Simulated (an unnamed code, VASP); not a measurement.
## LiSi54: VASP beside the unnamed code

```
Si Li
1.0
     8.20514    0.00000    8.20514
     8.20514    8.20514    0.00000
     0.00000    8.20514    8.20514
Si Li
54 1
Direct
  0.24989 0.24993 0.24970
  0.25009 0.58224 0.24989
  0.25023 0.91725 0.24973
  0.58237 0.24991 0.24992
  0.58326 0.58300 0.25016
  0.58278 0.91712 0.24954
  0.91724 0.24993 0.24996
  0.91740 0.58226 0.24966
  0.91397 0.91371 0.25810
  0.25003 0.25004 0.58222
  0.25031 0.58292 0.58310
  0.25025 0.91720 0.58200
  0.58293 0.25023 0.58308
  0.58323 0.58314 0.58287
  0.58219 0.91748 0.58222
  0.91735 0.25013 0.58170
  0.91760 0.58239 0.58195
  0.91772 0.91746 0.58245
  0.24995 0.24983 0.91705
  0.25018 0.58224 0.91694
  0.25817 0.91373 0.91361
  0.58232 0.24998 0.91706
  0.58232 0.58190 0.91748
  0.58201 0.91758 0.91755
  0.91355 0.25786 0.91384
  0.91768 0.58186 0.91743
  0.91416 0.91408 0.91306
  0.16671 0.16654 0.16666
  0.16684 0.49947 0.16654
  0.16778 0.83205 0.16747
  0.49956 0.16659 0.16655
  0.50011 0.49972 0.16698
  0.50013 0.83251 0.16690
  0.83210 0.16758 0.16762
  0.83268 0.49979 0.16684
  0.83265 0.83213 0.16707
  0.16671 0.16671 0.49929
  0.16709 0.49987 0.49970
  0.16713 0.83263 0.49968
  0.49985 0.16698 0.49978
  0.49985 0.49976 0.49998
  0.50040 0.83262 0.49943
  0.83273 0.16683 0.49982
  0.83288 0.50014 0.49947
  0.83132 0.83136 0.50561
  0.16738 0.16749 0.83207
  0.16729 0.49966 0.83252
  0.16774 0.83218 0.83182
  0.49972 0.16714 0.83265
  0.49999 0.49977 0.83240
  0.50560 0.83093 0.83143
  0.83228 0.16779 0.83155
  0.83131 0.50532 0.83126
  0.83123 0.83093 0.83170
  0.99975 0.99941 0.00027
```

Alike in both runs: functional PBE; k mesh 2 × 2 × 2; occupations gaussian, width 0.01 eV; collinear spin.

The unnamed code relaxed the structure, and its values are those at the end. VASP's run is a single point on that final structure, the one shown.

|  | VASP | unnamed code |
| --- | --- | --- |
| version | VASP 6.6.1 | unnamed code |
| potentials or method | VASP PAW PBE potentials, release 64 (Si, Li_sv) | scalar-relativistic, plane waves, PAW |
| plane-wave cutoff (eV) | 520 | 420 |
| valence electrons in the cell | 219 | 219 |

The unnamed code gave:

* gap on the k mesh at the Fermi level (eV): none
* rms of the force components (eV/Å): 0.008
* net moment per atom (μB): 0.00

**Question.** What did VASP give for the same quantities?

**Answer.** gap on the k mesh at the Fermi level (eV): none; rms of the force components (eV/Å): 0.009; net moment per atom (μB): 0.00.

A gap of «none» marks a metal or a gap that the smearing closes. The functional is the same, so the differences come from potentials, cutoffs and numerics. The unnamed code's warnings: seeded moment not kept.

Noted on VASP's run: the cutoff is under 1.25 times that of the potentials, so the pressure is a little rough.

Run times:

|  | VASP | unnamed code |
| --- | --- | --- |
| wall time | not given | 106 s |
| run on | 1 MPI rank | 8 threads |
| processor | AMD EPYC 7R13 (Zen 3) | Intel Xeon 6975P-C (Granite Rapids) |
| GPUs | 1 NVIDIA H100 GPU | none |
| launch command | `mpirun -np 1 vasp_std > vasp.out` | `dft run input.yaml --threads 8 --pin off --max-ram 20480MiB --backend cpu --events-out ev --progress --plain --runs-dir out` |

Each time is that of a single run on a host shared with other jobs, which can slow it. The unnamed code's time covers its whole relaxation, of 4 steps. The unnamed code was a development build.
